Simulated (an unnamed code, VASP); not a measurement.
## BeCdS3: VASP beside the unnamed code

```xyz
10
Lattice="3.0918 1.7851 5.0490 -3.0918 1.7851 5.0490 0.0000 -3.5702 5.0490" Properties=species:S:1:pos:R:3 pbc="T T T"
Be    0.0000    0.0000    7.5735
Be    0.0000    0.0000    0.0000
Cd    0.0000    0.0000   11.3602
Cd    0.0000    0.0000    3.7867
S     1.7042   -0.6185    8.8357
S    -0.3165    1.7851    8.8357
S    -1.3877   -1.1666    8.8357
S    -1.7042    0.6185    6.3112
S     0.3165   -1.7851    6.3112
S     1.3877    1.1666    6.3112
```

Alike in both runs: task relaxation of cell and atoms; functional PBE; k mesh 4 × 4 × 4; occupations gaussian, width 0.1 eV; no spin polarisation.

```csv
,VASP,unnamed code
version,VASP 6.6.1,unnamed code
potentials or method,"VASP PAW PBE potentials, release 64 (Be, Cd, S)","scalar-relativistic, plane waves, PAW"
plane-wave cutoff (eV),600,420
valence electrons in the cell,64,80
```

VASP gave:

| Property | Result |
| --- | --- |
| gap on the k mesh at the Fermi level, each at its own relaxed structure (eV) | none |
| relaxed volume (Å³/atom) | 17.64 |
| relaxed length of the cell vector where the two differ most in proportion (Å) | 6.398 |

Q: What did the unnamed code give for the same quantities?

A: gap on the k mesh at the Fermi level, each at its own relaxed structure (eV): none; relaxed volume (Å³/atom): 17.05; relaxed length of the cell vector where the two differ most in proportion (Å): 5.958.

A gap of «none» marks a metal or a gap that the smearing closes. One of these differences is far larger than is usual between the two programs; its cause wasn't traced. VASP's potentials hold 64 valence electrons a cell and the unnamed code's 80, so a difference there can come from the potentials and not from the codes.

Time and hardware:

- unnamed code: 92 s of wall time on 1 thread of an Intel Xeon at 2.5 GHz (Skylake/Cascade Lake), started by `dft run input.yaml --threads 1 --pin off --max-ram 2560MiB --backend cpu --events-out ev --progress --plain --runs-dir out`.

Each time is that of a single run on a host shared with other jobs, which can slow it. The unnamed code's time covers its whole relaxation, of 7 steps. The unnamed code was a development build.
